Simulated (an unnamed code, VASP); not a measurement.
## HgTe in VASP and in the unnamed code

Contents of INCAR:

```
PREC = Accurate ; ENCUT = 520
EDIFF = 1E-6 ; ISMEAR = 0
SIGMA = 0.15 ; LREAL = F
LASPH = T ; NELM = 60
ALGO = Normal ; ISIF = 2
LWAVE = F ; LCHARG = T
GGA = PE ; LELF = T
LVHAR = T ; NBANDS = 16
```

The input KPOINTS:

```
Automatic mesh
0
Gamma
  14 14 14
```

POSCAR

```
HgTe
1.0
    0.1675657099      3.3094227696      3.3094227696
    3.3094227696      0.1675657099      3.3094227696
    3.3094227696      3.3094227696      0.1675657099
Hg Te
1 1
Direct
    0.0000000000      0.0000000000      0.0000000000
    0.7500000000      0.7500000000      0.7500000000
```

Input for the unnamed code:

```yaml
crystal:
  lattice:
    - [0.1675657099, 3.3094227696, 3.3094227696]
    - [3.3094227696, 0.1675657099, 3.3094227696]
    - [3.3094227696, 3.3094227696, 0.1675657099]
  atoms:
    - { symbol: Hg, position: [0.0, 0.0, 0.0] }
    - { symbol: Te, position: [0.75, 0.75, 0.75] }
basis:
  ecutwfc: 420
kpoints:
  mp_grid: { grid: [14, 14, 14] }
hamiltonian:
  xc: pbe
scf:
  occupations: { method: gaussian, width: 0.15 }
output:
  forces: true
  stress: true
  eigenvalues: true
```

Alike in both runs: task single point; functional PBE; k mesh 14 × 14 × 14; occupations gaussian, width 0.15 eV; no spin polarisation.

```csv
,VASP,unnamed code
version,VASP 6.6.1,unnamed code
potentials or method,"VASP PAW PBE potentials, release 64 (Hg, Te), cutoff 520 eV","scalar-relativistic, plane waves, PAW"
valence electrons in the cell,18,36
```

```csv
,VASP,unnamed code,unnamed code less VASP
gap on the k mesh at the Fermi level (eV),none,none,-
pressure (GPa),4.7,4.6,-0.08
"traceless stress, the component that is largest in VASP (GPa)",-2.03,-2.02,+0.020
rms of the force components (eV/Å),0.270,0.265,-0.0052
```

Atom by atom the forces differ by 0.005 eV/Å (rms over components). A gap of «none» marks a metal or a gap that the smearing closes. The functional is the same, so the differences come from potentials, cutoffs and numerics. VASP's potentials hold 18 valence electrons a cell and the unnamed code's 36, so a difference there can come from the potentials and not from the codes.

Neither program's run includes spin-orbit coupling.

How long it took:

|  | VASP | unnamed code |
| --- | --- | --- |
| wall time | not given | 40 s |
| run on | 1 core | 1 thread |
| processor | Intel Xeon 8259CL | Arm Neoverse V1 |
| launch command | `mpirun -np 1 vasp_std > vasp.out` | `dft run input.yaml --threads 1 --pin off --max-ram 2560MiB --backend cpu --events-out ev --progress --plain --runs-dir out` |

Each time is that of a single run on a host shared with other jobs, which can slow it. A time includes anything else that the run computed. The unnamed code was a development build. These times show the scale of the cost.
